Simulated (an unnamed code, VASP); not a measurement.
# OsPd4 in VASP and in the unnamed code

The input INCAR:

```
PREC     = Accurate       # precision mode
ENCUT    = 600            # plane-wave cutoff, eV
EDIFF    = 1E-7           # SCF threshold, eV
ISMEAR   = 0              # smearing method
SIGMA    = 0.1            # smearing width, eV
LREAL    = False          # projectors in reciprocal space
LASPH    = True           # aspherical terms in the spheres
NELM     = 200            # most SCF steps
ALGO     = Normal         # electronic algorithm
ISIF     = 3              # what is computed and relaxed
LWAVE    = False          # write WAVECAR
LCHARG   = False          # write CHGCAR
ISPIN    = 2              # spin polarisation
MAGMOM   = 0.21 0.21 0.21 0.17 3.01 # initial moments
LORBIT   = 11             # projections on sites
LMAXMIX  = 4              # l up to which the mixer works
GGA      = PE             # functional
IBRION   = 2              # ionic algorithm
NSW      = 100            # ionic steps
EDIFFG   = -0.01          # ionic threshold
GGA_COMPAT= False        
NELMIN   = 4
```

KPOINTS

```
Automatic mesh
0
Gamma
  8 8 8
```

The input POSCAR:

```
OsPd4
1.0
    4.6923253278      0.0000000000      0.0000000000
    0.0000000000      4.6923253278      0.0000000000
    0.0000000000      0.0000000000      4.6923253278
Pd Os
4 1
Direct
    0.0000000000      0.5000000000      0.5000000000
    0.5000000000      0.0000000000      0.5000000000
    0.5000000000      0.5000000000      0.0000000000
    0.5000000000      0.5000000000      0.5000000000
    0.0000000000      0.0000000000      0.0000000000
```

Input for the unnamed code:

```yaml
crystal:
  lattice:
    - [4.6923253278, 0.0, 0.0]
    - [0.0, 4.6923253278, 0.0]
    - [0.0, 0.0, 4.6923253278]
  atoms:
    - { symbol: Pd, position: [0.0, 0.5, 0.5], spin: 0.21 }
    - { symbol: Pd, position: [0.5, 0.0, 0.5], spin: 0.21 }
    - { symbol: Pd, position: [0.5, 0.5, 0.0], spin: 0.21 }
    - { symbol: Pd, position: [0.5, 0.5, 0.5], spin: 0.17 }
    - { symbol: Os, position: [0.0, 0.0, 0.0], spin: 3.01 }
basis:
  ecutwfc: 420
kpoints:
  mp_grid: { grid: [8, 8, 8] }
hamiltonian:
  xc: pbe
scf:
  occupations: { method: gaussian, width: 0.1 }
output:
  forces: true
  stress: true
  eigenvalues: true
  populations: true
magnetization:
  spin_polarized: true
relax:
  adjacent_minimum: "off"
  f_tol: 0.01
  max_steps: 80
  cell: { stress_tol: 0.05 }
```

Alike in both runs: task relaxation of cell and atoms; functional PBE; k mesh 8 × 8 × 8; occupations gaussian, width 0.1 eV; collinear spin.

|  | VASP | unnamed code |
| --- | --- | --- |
| version | VASP 6.6.1 | unnamed code |
| potentials or method | VASP PAW PBE potentials, release 64 (Pd, Os) | scalar-relativistic, plane waves, PAW |
| plane-wave cutoff (eV) | 600 | 420 |
| valence electrons in the cell | 48 | 88 |

|  | VASP | unnamed code | unnamed code less VASP |
| --- | --- | --- | --- |
| gap on the k mesh at the Fermi level, each at its own relaxed structure (eV) | none | none | - |
| net moment per atom (μB) | 0.68 | 0.68 | +0.006 |
| size of the moment on the site where the two differ most (μB) | 2.76 | 2.81 | +0.058 |
| relaxed volume (Å³/atom) | 21.19 | 21.31 | +0.121 |
| relaxed length of the cell vector where the two differ most in proportion (Å) | 4.732 | 4.741 | +0.0090 |

Site moments also hang on the region over which each program counts them. A gap of «none» marks a metal or a gap that the smearing closes. VASP's potentials hold 48 valence electrons a cell and the unnamed code's 88, so a difference there can come from the potentials and not from the codes.

Spin-orbit coupling is off throughout.

Run times:

- unnamed code: 131 s of wall time on 1 thread of an Arm Neoverse V1, started by `dft run input.yaml --threads 1 --pin off --max-ram 2560MiB --backend cpu --events-out ev --progress --plain --runs-dir out`.

Each run was timed once on a host shared with other jobs, which can slow it. The unnamed code's time covers its whole relaxation, of 4 steps. The unnamed code was a development build.
